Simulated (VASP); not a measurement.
Write the native input for VASP 6.6.1 that does the following.

- Task: single point
- Functional: PBE
- Potentials or basis: VASP PAW PBE potentials, release 64 (In_d)
- Cutoff: 520 eV
- k mesh: 9 × 9 × 9
- Occupations: fermi-dirac, width 0.05 eV
- Spin: no spin polarisation
- Dipole correction: no
- Further INCAR settings: ALGO = Normal; EDIFF = 1e-06; NBANDS = 20

The structure of In lies in POSCAR:

```
In
1.0
    0.0000000000      3.3307834647      3.3307834647
    3.3307834647      0.0000000000      3.3307834647
    3.3307834647      3.3307834647      0.0000000000
In
2
Direct
    0.0000000000      0.0000000000      0.0000000000
    0.2500000000      0.2500000000      0.2500000000
```

This cell differs from its parent crystal: volume scaled by 0.97.

The input as run:

INCAR

```
ALGO     = Normal         # electronic algorithm
EDIFF    = 1E-6           # SCF threshold, eV
ENCUT    = 520            # plane-wave cutoff, eV
GGA      = PE             # functional
ISIF     = 2              # what is computed and relaxed
ISMEAR   = -1             # smearing method
LASPH    = True           # aspherical terms in the spheres
LCHARG   = False          # write CHGCAR
LREAL    = False          # projectors in reciprocal space
LWAVE    = False          # write WAVECAR
NBANDS   = 20             # bands
NELM     = 80             # most SCF steps
PREC     = Accurate       # precision mode
SIGMA    = 0.05           # smearing width, eV
```

KPOINTS

```
k-points
0
Gamma
  9 9 9
```

Potentials or basis: VASP PAW PBE potentials, release 64 (In_d).

Launch:

```console
$ cat potpaw_PBE.64/In_d/POTCAR > POTCAR
$ mpirun -np 1 vasp_std > vasp.out
```

It gave:

| Property | Result |
| --- | --- |
| Pressure | 0.7 GPa |
| Band gap on the k mesh | zero (band 13 reaches 6.17 eV, above the bottom of band 14 at 3.07 eV) |

Caveat: spin-orbit coupling is left out, which moves the levels of the heavy elements.

Wall time 22 s on 1 thread of Intel(R) Xeon(R) Platinum 8559C (Emerald Rapids) (shared host), peak memory 0.21 GiB.
